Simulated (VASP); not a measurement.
# Mg in VASP: relaxation of the atoms with PBE

Aim: the relaxation of the atoms of Mg with PBE.

Program: VASP 6.6.1. These are calculated values, not measurements. Logs are shortened: lines on timing, memory, paths and dates and some standing lists are left out, and cuts for length are marked.

## Step 1: The cell of the first run

The cell holds a slab with vacuum, 6 atoms: a = 3.200 Å, b = 3.200 Å, c = 28.946 Å, α = 90.00°, β = 90.00°, γ = 120.00°.

## Step 2: Relaxation of the atoms, PBE

File INCAR:

```
ALGO     = Normal         # electronic algorithm
DIPOL    = 0.5 0.5 0.500
EDIFF    = 1E-6           # SCF threshold, eV
EDIFFG   = -0.01          # ionic threshold
ENCUT    = 520            # plane-wave cutoff, eV
GGA      = PE             # functional
IBRION   = 2              # ionic algorithm
IDIPOL   = 3            
ISIF     = 2              # what is computed and relaxed
ISMEAR   = -1             # smearing method
LASPH    = T              # aspherical terms in the spheres
LCHARG   = F              # write CHGCAR
LDIPOL   = T            
LREAL    = F              # projectors in reciprocal space
LWAVE    = F              # write WAVECAR
NELM     = 100            # most SCF steps
NSW      = 32             # ionic steps
PREC     = Accurate       # precision mode
SIGMA    = 0.05           # smearing width, eV
```

File KPOINTS:

```
k-points
0
Gamma
  12 12 1
```

File POSCAR:

```
Mg
1.0
    3.1998719907      0.0000000000      0.0000000000
   -1.5999359953      2.7711704328      0.0000000000
    0.0000000000      0.0000000000     28.9460000000
Mg
6
Direct
    0.8333333333      0.1666666667      0.2757942072
    0.1666666667      0.8333333333      0.3666220642
    0.8333333333      0.1666666667      0.4555626034
    0.1666666667      0.8333333333      0.5444373989
    0.8333333333      0.1666666667      0.6333779341
    0.1666666667      0.8333333333      0.7242057923
```

Potentials or basis: VASP PAW PBE potentials, release 64 (Mg).

The run is started by

```bash
> cat potpaw_PBE.64/Mg/POTCAR > POTCAR
> mpirun -np 1 vasp_std > vasp.out
```

OUTCAR:

```text
EDIFF = 1E-6
   EDIFFG = -0.01
   ENCUT = 520
   GGA = PE
   IBRION = 2
   ISIF = 2
   ISMEAR = -1
   LASPH = T
   LREAL = F
   NELM = 100
   NSW = 32
   PREC = Accurate

 ion  position               nearest neighbor table
   1  0.833  0.167  0.276-   2 3.21   2 3.21   2 3.21
   2  0.167  0.833  0.367-   3 3.17   3 3.17   3 3.17   1 3.21   1 3.21   1 3.21
   3  0.833  0.167  0.456-   4 3.17   4 3.17   4 3.17   2 3.17   2 3.17   2 3.17
   4  0.167  0.833  0.544-   3 3.17   3 3.17   3 3.17   5 3.17   5 3.17   5 3.17
   5  0.833  0.167  0.633-   4 3.17   4 3.17   4 3.17   6 3.21   6 3.21   6 3.21
   6  0.167  0.833  0.724-   5 3.21   5 3.21   5 3.21

  LATTYP: Found a hexagonal cell.
 ALAT       =     3.1998719907
 C/A-ratio  =     9.0459868658

  Lattice vectors:

 A1 = (   3.1998719907,   0.0000000000,   0.0000000000)
 A2 = (  -1.5999359953,   2.7711704328,   0.0000000000)
 A3 = (   0.0000000000,   0.0000000000,  28.9460000000)

Analysis of symmetry for initial positions (statically):
=====================================================================
 Subroutine PRICEL returns:
 Original cell was already a primitive cell.

 Routine SETGRP: Setting up the symmetry group for a
 hexagonal supercell.

 Subroutine GETGRP returns: Found 12 space group operations
 (whereof  4 operations were pure point group operations)
 out of a pool of 24 trial point group operations.

The static configuration has the point symmetry C_2h.
 The point group associated with its full space group is D_3d.

Analysis of symmetry for dynamics (positions and initial velocities):
=====================================================================
 Subroutine PRICEL returns:
 Original cell was already a primitive cell.

 Routine SETGRP: Setting up the symmetry group for a
 hexagonal supercell.

 Subroutine GETGRP returns: Found 12 space group operations
 (whereof  4 operations were pure point group operations)
 out of a pool of 24 trial point group operations.

The dynamic configuration has the point symmetry C_2h.
 The point group associated with its full space group is D_3d.

 Subroutine INISYM returns: Found 12 space group operations
 (whereof  4 operations are pure point group operations),
 and found     1 'primitive' translations

----------------------------------------------------------------------------------------

                                     Primitive cell

  volume of cell :     256.6755

  direct lattice vectors                    reciprocal lattice vectors
[... 111 lines left out ...]
  Fermi-wavevector in a.u.,A,eV,Ry     =   0.589758  1.114481  4.732302  0.347814
  Thomas-Fermi vector in A             =   1.637536
   LORBIT       =      0    0 simple, 1 ext, 2 COOP (PROOUT), +10 PAW based schemes
   GGA     = PE    functional components
   LHFCALC =     F    Hartree Fock is set to
   AEXX    =    0.0000 exact exchange contribution
   IVDW    =     0    specifies the selected vdW correction
   LEPSILON=     F    determine dielectric tensor
   LRPA    =     F    only Hartree local field effects (RPA)
 conjugate gradient relaxation of ions
 non-spin polarized calculation
  energy-cutoff  :      520.00
  volume of cell :      256.68
 maximum number of plane-waves:      6984
 NGX is ok and might be reduce to    24

 dipolmoment           0.000000      0.000000      0.000000 electrons x Angstroem

 number of electron      12.0000000 magnetization

 dipolmoment           0.000000      0.000000     -0.000000 electrons x Angstroem

 Free energy of the ion-electron system (eV)
  ---------------------------------------------------
  ext. energy  EPLUGINS =         0.00000000
  ---------------------------------------------------
  free energy    TOTEN  =        -8.41464326 eV

  energy without entropy =       -8.38239353  energy(sigma->0) =       -8.39851839

 E-fermi :  -0.2692     XC(G=0):  -5.1625

 val. band max:       -0.2821043715   @ k =   0.3333   0.1667   0.0000
 cond. band min:      -0.2627212301   @ k =   0.3333   0.2500   0.0000
 fundamental gap:      0.0193831414
 Fermi energy:        -0.2692470999

 k-point     1 :       0.0000    0.0000    0.0000
  band No.  band energies     occupation
      1      -7.0369      2.00000
      2      -6.6178      2.00000
      3      -5.9789      2.00000
      4      -5.1112      2.00000
      5      -4.0035      2.00000
      6      -2.6413      2.00000
      7      -1.4418      2.00000
      8       0.2687      0.00004
      9       1.7158      0.00000
     10       2.8369      0.00000
[... 222 lines left out ...]
 k-point    19 :       0.3333    0.3333    0.0000
  band No.  band energies     occupation
      1      -0.7461      1.99986
      2      -0.7285      1.99979
      3      -0.7285      1.99979
      4      -0.3789      1.79919
      5      -0.3789      1.79919
      6      -0.3640      1.73884
      7       0.1482      0.00047
      8       0.1482      0.00047
      9       0.2177      0.00012
     10       1.0099      0.00000

------------------------ aborting loop because EDIFF is reached ----------------------------------------

 vacuum level on the upper side and lower side of the slab       (xc-potential included)        -0.200        -0.200

  FORCE on cell =-STRESS in cart. coord.  units (eV):
  Direction    XX          YY          ZZ          XY          YZ          ZX
  --------------------------------------------------------------------------------------
  -------------------------------------------------------------------------------------
  Total       -1.0552949     -1.0552949     -0.0674784     -0.0000000      0.0000000      0.0000000
  in kB       -6.5871872     -6.5871872     -0.4212023     -0.0000000      0.0000000      0.0000000
  external PRESSURE =      -4.5318589 kB  Pullay stress =       0.0000000 kB

 VOLUME and BASIS-vectors are now :
 -----------------------------------------------------------------------------
  energy-cutoff  :      520.00
  volume of cell :      256.68
      direct lattice vectors                 reciprocal lattice vectors
     3.199871991  0.000000000  0.000000000     0.312512501  0.180429177  0.000000000
    -1.599935995  2.771170433  0.000000000     0.000000000  0.360858354  0.000000000
     0.000000000  0.000000000 28.946000000     0.000000000  0.000000000  0.034547088

 POSITION                                       TOTAL-FORCE (eV/Angst)
 -----------------------------------------------------------------------------------
      2.39990      0.46186      7.98314         0.000000     -0.000000      0.004367
     -0.79997      2.30931     10.61224        -0.000000      0.000000      0.001250
      2.39990      0.46186     13.18672         0.000000      0.000000     -0.000181
     -0.79997      2.30931     15.75928        -0.000000      0.000000      0.000181
      2.39990      0.46186     18.33376         0.000000     -0.000000     -0.001250
     -0.79997      2.30931     20.96286         0.000000      0.000000     -0.004367
 -----------------------------------------------------------------------------------
    total drift:                                0.000000     -0.000000     -0.000000

  FREE ENERGIE OF THE ION-ELECTRON SYSTEM (eV)
  ---------------------------------------------------
  free  energy   TOTEN  =        -8.4146432573 eV

  energy  without entropy=       -8.3823935274  energy(sigma->0) =       -8.39851839

 reached required accuracy - stopping structural energy minimisation

 vacuum level on the upper side and lower side of the slab         3.340         3.340
```

OSZICAR:

```text
N       E                     dE             d eps       ncg     rms          rms(c)
DAV:   1     0.223312529197E+02    0.22331E+02   -0.34839E+03   380   0.805E+02
DAV:   2    -0.739851354816E+01   -0.29730E+02   -0.28712E+02   572   0.895E+01
DAV:   3    -0.860258644568E+01   -0.12041E+01   -0.11545E+01   500   0.173E+01
[... 11 lines left out ...]
DAV:  15    -0.841461650095E+01   -0.10760E-04   -0.69766E-06   396   0.963E-03    0.920E-04
DAV:  16    -0.841462585037E+01   -0.93494E-05   -0.50267E-07   320   0.376E-03    0.609E-04
DAV:  17    -0.841463346281E+01   -0.76124E-05   -0.11014E-06   318   0.317E-03    0.354E-04
DAV:  18    -0.841464249272E+01   -0.90299E-05   -0.33617E-07   308   0.165E-03    0.131E-04
DAV:  19    -0.841464325733E+01   -0.76461E-06   -0.21708E-08   238   0.601E-04
   1 F= -.84146433E+01 E0= -.83985184E+01  d E =-.841464E+01
```

Wall time 84 s (1 thread of Intel Xeon (Emerald Rapids), shared host); peak memory 0.34 GiB.

What came out:

```yaml
Free_energy: -8.4146 eV
Largest_force_after_relaxing: 0.004 eV/Å
Band_gap_on_the_k_mesh: zero (bands 6 and 7 overlap by 1.95 eV)
```

Forces in eV/Å, atoms in the order of the input:
```
Mg   0.000  0.000  0.004
Mg   0.000  0.000  0.001
Mg   0.000  0.000  0.000
Mg   0.000  0.000  0.000
Mg   0.000  0.000 -0.001
Mg   0.000  0.000 -0.004
```

Final structure:
```
Mg
1.0
     3.19987    0.00000    0.00000
    -1.59994    2.77117    0.00000
     0.00000    0.00000   28.94600
Mg
6
Cartesian
  2.3999 0.4619 7.9831
  -0.8000 2.3093 10.6122
  2.3999 0.4619 13.1867
  -0.8000 2.3093 15.7593
  2.3999 0.4619 18.3338
  -0.8000 2.3093 20.9629
```

Levels at points of the mesh, in eV from the Fermi level:
```tsv
k point	band 2	band 3	band 4	band 5	band 6	band 7	band 8	band 9	band 10
(0.00, 0.00, 0.00)	-6.35	-5.71	-4.84	-3.73	-2.37	-1.17	0.54	1.99	3.11
(0.50, 0.00, 0.00)	-1.99	-1.62	-1.59	-1.05	-1.00	-0.04	0.05	0.95	1.09
```

Caveat: the relaxation stopped at its first step, so nothing moved.
